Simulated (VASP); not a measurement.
Wanted: the native input for a VASP 6.6.1 run.

```yaml
Task: single point
Functional: PBEsol
Potentials_or_basis: VASP PAW PBE potentials, release 64 (Mg, Se)
Cutoff: 600 eV
k_mesh: 6 × 6 × 8
Occupations: gaussian, width 0.02 eV
Spin: no spin polarisation
Dipole_correction: no
Further_INCAR_settings: ALGO = Normal; EDIFF = 1e-06; NBANDS = 16
```

The structure of MgSe lies in POSCAR:

```
MgSe
1.0
    4.3005706420      0.0000000000      0.0000000000
    0.0000000000      6.0819252789      0.0000000000
    0.0000000000      0.0000000000      4.1096790126
Mg Se
2 2
Direct
    0.0000000000      0.0039687850     -0.0000050500
    0.5000000000      0.5039687850      0.4999949500
    0.5000000000      0.2460312150     -0.0000050500
    0.0000000000      0.7460312150      0.4999949500
```

The input as run:

INCAR

```
PREC = Accurate ; ENCUT = 600
EDIFF = 1E-6 ; ISMEAR = 0
SIGMA = 0.02 ; LREAL = False
LASPH = True ; NELM = 120
ALGO = Normal ; ISIF = 2
LWAVE = False ; LCHARG = True
GGA = PS ; LELF = True
LVHAR = True ; NBANDS = 16
GGA_COMPAT = False
```

KPOINTS

```
regular mesh
0
Gamma
  6 6 8
```

Potentials or basis: VASP PAW PBE potentials, release 64 (Mg, Se).

Launch:

```console
$ cat potpaw_PBE.64/Mg/POTCAR potpaw_PBE.64/Se/POTCAR > POTCAR
$ mpirun -np 1 vasp_std > vasp.out
```

It gave:

```
Pressure               : -1.3 GPa
Band gap on the k mesh : 2.22 eV
```

Caveat: the PAW data sets were made with another functional, which shifts forces and pressure a little.

Wall time 110 s on 1 thread of Intel(R) Xeon(R) Platinum 8375C CPU @ 2.90GHz (Ice Lake), with other jobs on the host, peak memory 0.34 GiB.
